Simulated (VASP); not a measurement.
# Al in VASP: a series of runs

Al is run at these levels: PBE+D3(BJ); tasks: relaxation of the atoms, single point.

All numbers are computed with VASP 6.6.1; they aren't measurements. Logs are shortened: lines on timing, memory, paths and dates and some standing lists are left out, and cuts for length are marked.

## (1) The cell of the first run

The cell holds a slab with vacuum, 36 atoms: a = 8.449 Å, b = 8.449 Å, c = 21.974 Å, α = 90.00°, β = 90.00°, γ = 90.00°.

## (2) Relaxation of the atoms, PBE+D3(BJ)

INCAR reads:

```
PREC = Accurate
ENCUT = 520
EDIFF = 1E-6
ISMEAR = 0
SIGMA = 0.1
LREAL = Auto
LASPH = T
NELM = 60
ALGO = Normal
ISIF = 2
LWAVE = F
LCHARG = F
LDIPOL = T
IDIPOL = 3
DIPOL = 0.5 0.5 0.500
GGA = PE
IVDW = 12
IBRION = 2
NSW = 90
EDIFFG = -0.03
LUSENCCL = F
```

KPOINTS reads:

```
Automatic mesh
0
Gamma
  3 3 1
```

POSCAR reads:

```
Al
1.0
    8.4486369609      0.0000000000      0.0000000000
    0.0000000000      8.4486369609      0.0000000000
    0.0000000000      0.0000000000     21.9740884869
Al
36
Selective dynamics
Direct
    0.1666666667      0.1666666667      0.3640651581  F F F
    0.1666666667      0.5000000000      0.3640651581  F F F
    0.1666666667      0.8333333333      0.3640651581  F F F
    0.5000000000      0.1666666667      0.3640651581  F F F
    0.5000000000      0.5000000000      0.3640651581  F F F
    0.5000000000      0.8333333333      0.3640651581  F F F
    0.8333333333      0.1666666667      0.3640651581  F F F
    0.8333333333      0.5000000000      0.3640651581  F F F
    0.8333333333      0.8333333333      0.3640651581  F F F
    0.3333333333      0.3333333333      0.4546883860  F F F
    0.3333333333      0.6666666667      0.4546883860  F F F
    0.3333333333      0.0000000000      0.4546883860  F F F
    0.6666666667      0.3333333333      0.4546883860  F F F
    0.6666666667      0.6666666667      0.4546883860  F F F
    0.6666666667      0.0000000000      0.4546883860  F F F
    0.0000000000      0.3333333333      0.4546883860  F F F
    0.0000000000      0.6666666667      0.4546883860  F F F
    0.0000000000      0.0000000000      0.4546883860  F F F
    0.5000000000      0.5000000000      0.5453116140  T T T
    0.5000000000      0.8333333333      0.5453116140  T T T
    0.5000000000      0.1666666667      0.5453116140  T T T
    0.8333333333      0.5000000000      0.5453116140  T T T
    0.8333333333      0.8333333333      0.5453116140  T T T
    0.8333333333      0.1666666667      0.5453116140  T T T
    0.1666666667      0.5000000000      0.5453116140  T T T
    0.1666666667      0.8333333333      0.5453116140  T T T
    0.1666666667      0.1666666667      0.5453116140  T T T
    0.6666666667      0.6666666667      0.6359348419  T T T
    0.6666666667      0.0000000000      0.6359348419  T T T
    0.6666666667      0.3333333333      0.6359348419  T T T
    0.0000000000      0.6666666667      0.6359348419  T T T
    0.0000000000      0.0000000000      0.6359348419  T T T
    0.0000000000      0.3333333333      0.6359348419  T T T
    0.3333333333      0.6666666667      0.6359348419  T T T
    0.3333333333      0.0000000000      0.6359348419  T T T
    0.3333333333      0.3333333333      0.6359348419  T T T
```

Potentials or basis: VASP PAW PBE potentials, release 64 (Al).

On the command line:

```console
> cat potpaw_PBE.64/Al/POTCAR > POTCAR
> mpirun -np 1 vasp_std > vasp.out
```

OUTCAR:

```text
PREC = Accurate
   ENCUT = 520
   EDIFF = 1E-6
   ISMEAR = 0
   LREAL = Auto
   LASPH = T
   NELM = 60
   ISIF = 2
   GGA = PE
   IVDW = 12
   IBRION = 2
   NSW = 90
   EDIFFG = -0.03
 IVDW          = 12

 ion  position               nearest neighbor table
   1  0.167  0.167  0.364-  10 2.82   4 2.82   2 2.82  12 2.82  16 2.82  18 2.82   3 2.82   7 2.82

   2  0.167  0.500  0.364-   1 2.82   3 2.82   5 2.82  10 2.82  11 2.82  16 2.82  17 2.82   8 2.82

   3  0.167  0.833  0.364-  11 2.82   6 2.82   2 2.82  12 2.82  17 2.82  18 2.82   1 2.82   9 2.82
[... 73 lines left out ...]
 A1 = (   8.4486369609,   0.0000000000,   0.0000000000)
 A2 = (   0.0000000000,   8.4486369609,   0.0000000000)
 A3 = (   0.0000000000,   0.0000000000,  21.9740884869)

Analysis of symmetry for initial positions (statically):
=====================================================================
 Subroutine PRICEL returns following result:

  LATTYP: Found a simple tetragonal cell.
 ALAT       =     2.8162123200
 C/A-ratio  =     7.8027101617
[... 12 lines left out ...]
 Subroutine GETGRP returns: Found 16 space group operations
 (whereof  8 operations were pure point group operations)
 out of a pool of 16 trial point group operations.

The static configuration has the point symmetry C_4v.
 The point group associated with its full space group is D_4h.

Analysis of symmetry for dynamics (positions and initial velocities):
=====================================================================
 Subroutine PRICEL returns following result:

  LATTYP: Found a simple tetragonal cell.
 ALAT       =     2.8162123200
 C/A-ratio  =     7.8027101617
[... 12 lines left out ...]
 Subroutine GETGRP returns: Found 16 space group operations
 (whereof  8 operations were pure point group operations)
 out of a pool of 16 trial point group operations.

The dynamic configuration has the point symmetry C_4v.
 The point group associated with its full space group is D_4h.

Analysis of constrained symmetry for selective dynamics:
=====================================================================
 Subroutine PRICEL returns following result:

  LATTYP: Found a simple tetragonal cell.
 ALAT       =     2.8162123200
 C/A-ratio  =     7.8027101617
[... 12 lines left out ...]
 Subroutine GETGRP returns: Found  8 space group operations
 (whereof  8 operations were pure point group operations)
 out of a pool of 16 trial point group operations.

The constrained configuration has the point symmetry C_4v.

 Subroutine INISYM returns: Found  8 space group operations
 (whereof  8 operations are pure point group operations),
 and found     9 'primitive' translations

[... 117 lines left out ...]

 number of electron     108.0000000 magnetization

 Free energy of the ion-electron system (eV)
  ---------------------------------------------------
  ext. energy  EPLUGINS =         0.00000000
  ---------------------------------------------------
  free energy    TOTEN  =      -125.84631901 eV

  energy without entropy =     -125.62706583  energy(sigma->0) =     -125.73669242

------------------------ aborting loop because EDIFF is reached ----------------------------------------

 Edisp (eV)   -9.02010

 E8    (eV) :    -4.1995
[... 207 lines left out ...]
  FREE ENERGIE OF THE ION-ELECTRON SYSTEM (eV)
  ---------------------------------------------------
  free  energy   TOTEN  =      -134.9302848400 eV

  energy  without entropy=     -134.7023639661  energy(sigma->0) =     -134.81632440

 dipolmoment           0.000000      0.000000      0.036611 electrons x Angstroem

[... ionic steps 4 to 11 ...]

--------------------------------------- Ionic step       12  -------------------------------------------

 number of electron     108.0000000 magnetization

------------------------ aborting loop because EDIFF is reached ----------------------------------------

 vacuum level on the upper side and lower side of the slab       (xc-potential included)        -0.076        -0.068

 Edisp (eV)   -8.65154

 E8    (eV) :    -4.0149

  FORCE on cell =-STRESS in cart. coord.  units (eV):
  Direction    XX          YY          ZZ          XY          YZ          ZX
  --------------------------------------------------------------------------------------
  -------------------------------------------------------------------------------------
  Total     -28.95048   -28.95048     4.13688     0.00000     0.00000    -0.00000
  in kB     -29.57210   -29.57210     4.22571     0.00000     0.00000    -0.00000
  external pressure =      -18.31 kB  Pullay stress =        0.00 kB
[... 131 lines left out ...]
--------------------------------------- Ionic step       14  -------------------------------------------

 number of electron     108.0000000 magnetization

 dipolmoment           0.000000      0.000000     -0.013912 electrons x Angstroem

 Free energy of the ion-electron system (eV)
  ---------------------------------------------------
  ext. energy  EPLUGINS =         0.00000000
  ---------------------------------------------------
  free energy    TOTEN  =      -126.74789842 eV

  energy without entropy =     -126.71095321  energy(sigma->0) =     -126.72942582

 E-fermi :   0.4024     XC(G=0):  -4.7459

 val. band max:        0.2508777770   @ k =   0.3333   0.0000   0.0000
 cond. band min:       0.4855737378   @ k =   0.3333   0.0000   0.0000
 fundamental gap:      0.2346959608
 Fermi energy:         0.4024019758

 k-point     1 :       0.0000    0.0000    0.0000
  band No.  band energies     occupation
      1     -10.2864      2.00000
      2      -9.1063      2.00000
      3      -8.2332      2.00000
      4      -8.2332      2.00000
      5      -8.2332      2.00000
      6      -8.2332      2.00000
[... 196 lines left out ...]
     65       1.7979      0.00000
     66       1.8209      0.00000
 [bands above 66 left out]

------------------------ aborting loop because EDIFF is reached ----------------------------------------

 vacuum level on the upper side and lower side of the slab       (xc-potential included)        -0.023         0.010

 Edisp (eV)   -8.67563

 E8    (eV) :    -4.0265

  FORCE on cell =-STRESS in cart. coord.  units (eV):
  Direction    XX          YY          ZZ          XY          YZ          ZX
  --------------------------------------------------------------------------------------
  -------------------------------------------------------------------------------------
  Total     -29.36108   -29.36108     8.22889     0.00000     0.00000     0.00000
  in kB     -29.99152   -29.99152     8.40558     0.00000     0.00000     0.00000
  external pressure =      -17.19 kB  Pullay stress =        0.00 kB
[... 51 lines left out ...]
  FREE ENERGIE OF THE ION-ELECTRON SYSTEM (eV)
  ---------------------------------------------------
  free  energy   TOTEN  =      -135.4235333081 eV

  energy  without entropy=     -135.3865881018  energy(sigma->0) =     -135.40506070

 reached required accuracy - stopping structural energy minimisation

 vacuum level on the upper side and lower side of the slab         4.740         4.774
```

Wall time 17 min (1 × NVIDIA H100 80GB with 1 thread of AMD EPYC 7R13 (Zen 3), shared host); peak memory 1.9 GiB.

Results:

```yaml
Free_energy: -135.4235 eV
Energy_gained_by_relaxing: 15.5 meV/atom
Ionic_steps: 14
Band_gap_on_the_k_mesh: zero (bands 54 and 55 overlap by 0.37 eV)
Dispersion_energy_per_atom: -0.241 eV
```

The path:
```tsv
step	energy change (eV)	largest force on free atoms (eV/Å)	pressure (GPa)
1	0.0000	0.1858	-0.59
2	-0.0164	0.1762	-0.62
3	-0.0639	0.1462	-0.72
4	-0.1505	0.2424	-0.91
5	-0.2694	0.4362	-1.29
6	-0.1374	0.5543	-1.85
7	-0.2873	0.5068	-1.45
8	-0.3007	0.5014	-1.47
9	-0.3373	0.4802	-1.53
10	-0.3962	0.4329	-1.65
11	-0.4422	0.3207	-1.85
12	-0.4803	0.2701	-1.83
13	-0.5501	0.0909	-1.76
14	-0.5571	0.0109	-1.72
```

Final structure:
```
CELL_PARAMETERS angstrom
8.44864 0.00000 0.00000
0.00000 8.44864 0.00000
0.00000 0.00000 21.97409
ATOMIC_POSITIONS crystal
Al 0.16667 0.16667 0.36407
Al 0.16667 0.50000 0.36407
Al 0.16667 0.83333 0.36407
Al 0.50000 0.16667 0.36407
Al 0.50000 0.50000 0.36407
Al 0.50000 0.83333 0.36407
Al 0.83333 0.16667 0.36407
Al 0.83333 0.50000 0.36407
Al 0.83333 0.83333 0.36407
Al 0.33333 0.33333 0.45469
Al 0.33333 0.66667 0.45469
Al 0.33333 0.00000 0.45469
Al 0.66667 0.33333 0.45469
Al 0.66667 0.66667 0.45469
Al 0.66667 0.00000 0.45469
Al 0.00000 0.33333 0.45469
Al 0.00000 0.66667 0.45469
Al 0.00000 0.00000 0.45469
Al 0.50000 0.50000 0.55523
Al 0.50000 0.83333 0.55523
Al 0.50000 0.16667 0.55523
Al 0.83333 0.50000 0.55523
Al 0.83333 0.83333 0.55523
Al 0.83333 0.16667 0.55523
Al 0.16667 0.50000 0.55523
Al 0.16667 0.83333 0.55523
Al 0.16667 0.16667 0.55523
Al 0.66667 0.66667 0.65073
Al 0.66667 0.00000 0.65073
Al 0.66667 0.33333 0.65073
Al 0.00000 0.66667 0.65073
Al 0.00000 0.00000 0.65073
Al 0.00000 0.33333 0.65073
Al 0.33333 0.66667 0.65073
Al 0.33333 0.00000 0.65073
Al 0.33333 0.33333 0.65073
```

## (3) Single point, PBE+D3(BJ)

This run uses another cell than the first one.

INCAR reads:

```
  ALGO = Normal
  DIPOL = 0.5 0.5 0.408
  EDIFF = 1E-6
  ENCUT = 400
  GGA = PE
  GGA_COMPAT = F
  IDIPOL = 3
  ISIF = 2
  ISMEAR = 0
  IVDW = 12
  LASPH = T
  LCHARG = T
  LDIPOL = T
  LELF = T
  LREAL = Auto
  LVACPOTAV = T
  LVHAR = T
  LWAVE = F
  NBANDS = 78
  NELM = 120
  NELMDL = -8
  PREC = Accurate
  SIGMA = 0.1
```

KPOINTS reads:

```
k-points
0
Gamma
  3 3 1
```

POSCAR reads:

```
Al
1.0
    8.4486369629      0.0000000000      0.0000000000
    0.0000000000      8.4486369629      0.0000000000
    0.0000000000      0.0000000000     27.2557884882
Al
36
Direct
    0.1666666667      0.1666666667      0.2935156326
    0.1666666667      0.5000000000      0.2935156326
    0.1666666667      0.8333333333      0.2935156326
    0.5000000000      0.1666666667      0.2935156326
    0.5000000000      0.5000000000      0.2935156326
    0.5000000000      0.8333333333      0.2935156326
    0.8333333333      0.1666666667      0.2935156326
    0.8333333333      0.5000000000      0.2935156326
    0.8333333333      0.8333333333      0.2935156326
    0.3333333333      0.3333333333      0.3665776476
    0.3333333333      0.6666666667      0.3665776476
    0.3333333333      0.0000000000      0.3665776476
    0.6666666667      0.3333333333      0.3665776476
    0.6666666667      0.6666666667      0.3665776476
    0.6666666667      0.0000000000      0.3665776476
    0.0000000000      0.3333333333      0.3665776476
    0.0000000000      0.6666666667      0.3665776476
    0.0000000000      0.0000000000      0.3665776476
    0.5033419938      0.5000080183      0.4476860593
    0.5043965660      0.8319921395      0.4505933549
    0.5025187049      0.1642884841      0.4466989805
    0.8360872302      0.4983273784      0.4471323549
    0.8358332008      0.8315332423      0.4480132405
    0.8348929202      0.1634758237      0.4471592449
    0.1703306465      0.4996431241      0.4467800426
    0.1718215407      0.8321809056      0.4473399326
    0.1683868299      0.1660059089      0.4462456758
    0.6756994775      0.6594200334      0.5261077503
    0.6664127383     -0.0054630648      0.5303677984
    0.6694065430      0.3252987440      0.5219183855
    0.0092477341      0.6644358858      0.5222258542
    0.0008337912     -0.0027042235      0.5235341160
    0.0013728899      0.3322398999      0.5235955233
    0.3403308815      0.6678093435      0.5281064690
    0.3310422510      0.0078173455      0.5219797963
    0.3368675419      0.3366725498      0.5235832336
```

Potentials or basis: VASP PAW PBE potentials, release 64 (Al).

On the command line:

```console
> cat potpaw_PBE.64/Al/POTCAR > POTCAR
> mpirun -np 1 vasp_std > vasp.out
```

Wall time 38 min (1 thread of Oxide Virtual Turin-like, shared host); peak memory 1.1 GiB.

The run converged. Its results:

* Free energy: -135.3475 eV
* Largest force: 0.466 eV/Å
* Band gap on the k mesh: zero (bands 54 and 55 overlap by 0.36 eV)
* Dispersion energy per atom: -0.241 eV

Forces on the atoms (eV/Å):
```
Al   0.000 -0.005 -0.453
Al   0.001  0.006 -0.448
Al  -0.002  0.002 -0.447
Al   0.000 -0.001 -0.446
Al   0.001  0.005 -0.438
Al   0.000  0.000 -0.417
Al  -0.007 -0.004 -0.440
Al  -0.008  0.006 -0.447
Al  -0.007  0.001 -0.435
Al   0.033  0.001  0.399
Al   0.037  0.021  0.460
Al   0.029 -0.036  0.404
Al  -0.002  0.010  0.397
Al  -0.015  0.023  0.457
Al  -0.008 -0.036  0.464
Al  -0.013  0.002  0.402
Al  -0.009  0.019  0.414
Al   0.001 -0.030  0.409
Al  -0.025  0.031  0.008
Al   0.023 -0.012 -0.080
Al   0.028 -0.004  0.025
Al   0.002  0.008 -0.029
Al  -0.043  0.023  0.016
Al   0.002 -0.041  0.041
Al   0.034 -0.010  0.046
Al  -0.001 -0.022 -0.027
Al  -0.041  0.053  0.027
Al  -0.031  0.027 -0.036
Al   0.012 -0.010 -0.257
Al  -0.004  0.065  0.153
Al  -0.057  0.003  0.142
Al  -0.027  0.046  0.047
Al   0.058 -0.041  0.018
Al   0.005  0.057 -0.153
Al   0.083 -0.149  0.200
Al  -0.047 -0.007  0.022
```

Levels at points of the mesh, in eV from the Fermi level:
| k point | band 50 | band 51 | band 52 | band 53 | band 54 | band 55 | band 56 | band 57 | band 58 | band 59 |
| --- | --- | --- | --- | --- | --- | --- | --- | --- | --- | --- |
| (0.00, 0.00, 0.00) | -0.40 | -0.37 | -0.36 | -0.35 | -0.31 | -0.28 | -0.26 | -0.24 | 0.19 | 0.20 |

The gap in the log of VASP goes by the Fermi energy; the results here count the filled bands.